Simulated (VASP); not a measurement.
CsI: single point with PBEsol

Crystal: CsI.

```
Cs I
1.0
    -7.96334   -7.96334    0.00000
     0.00000   -7.96334    7.96334
    -7.96334    0.00000    7.96334
Cs I
8 8
Cartesian
  -4.0867 -3.8590 -0.1625
  0.1309 -0.1560 0.1937
  -4.2082 -7.9049 4.2602
  -0.0467 -3.8905 3.9259
  -7.9496 -3.8043 3.8566
  -4.2257 -0.3113 3.9605
  -7.8777 -7.7433 8.0552
  -4.0156 -3.9843 7.9123
  -8.1880 -7.9284 4.2625
  -4.1634 -4.0277 3.8994
  -8.1300 -11.9550 7.8299
  -3.9538 -8.1243 7.7806
  -11.6771 -7.8402 7.9516
  -7.8061 -4.1642 7.8875
  -11.5998 -11.9201 11.9765
  -7.7424 -7.9560 11.9632
```

This cell differs from its parent crystal: dynamics (nve) at 1800 K, volume x 1.06, from the last frame before.

* Program: VASP 6.6.1
* Task: single point
* Functional: PBEsol
* Potentials or basis: VASP PAW PBE potentials, release 64 (Cs_sv, I)
* Cutoff: 520 eV
* k mesh: 1 × 1 × 1
* Occupations: fermi-dirac, width 0.1551 eV
* Spin: no spin polarisation

The pressure is -0.5 GPa. The largest force is 0.445 eV/Å and the band gap on the k mesh is 3.54 eV.

Forces in eV/Å, atoms in the order of the input:
```
Cs   0.007 -0.229  0.021
Cs  -0.008  0.108 -0.058
Cs   0.041 -0.037 -0.376
Cs  -0.006 -0.052  0.062
Cs  -0.015 -0.106  0.000
Cs   0.391  0.202  0.067
Cs  -0.083 -0.279  0.000
Cs   0.116  0.044  0.051
I    0.113 -0.070 -0.205
I    0.137 -0.074  0.005
I    0.103 -0.058  0.004
I    0.072  0.127  0.329
I   -0.222 -0.076  0.032
I   -0.048  0.347  0.064
I   -0.291  0.052 -0.076
I   -0.308  0.101  0.080
```

Stress tensor (GPa, compression positive):
```
-0.41  0.00  0.00
 0.00 -0.50 -0.03
 0.00 -0.03 -0.57
```

Levels at points of the mesh, in eV from the valence-band top:
```
           k point  band 62  band 63  band 64  band 65  band 66  band 67
(0.00, 0.00, 0.00)    -0.07    -0.02     0.00     3.54     4.36     4.38
```

It took 3.5 min on 1 thread of Intel(R) Xeon(R) Platinum 8175M CPU @ 2.50GHz (Skylake/Cascade Lake), with other jobs on the host, peak memory 0.97 GiB.

Caveat: the k points lie up to 0.68 Å⁻¹ apart; the PAW data sets were made with another functional, which shifts forces and pressure a little; spin-orbit coupling is left out, which moves the levels of the heavy elements. A k mesh can miss the band edges.
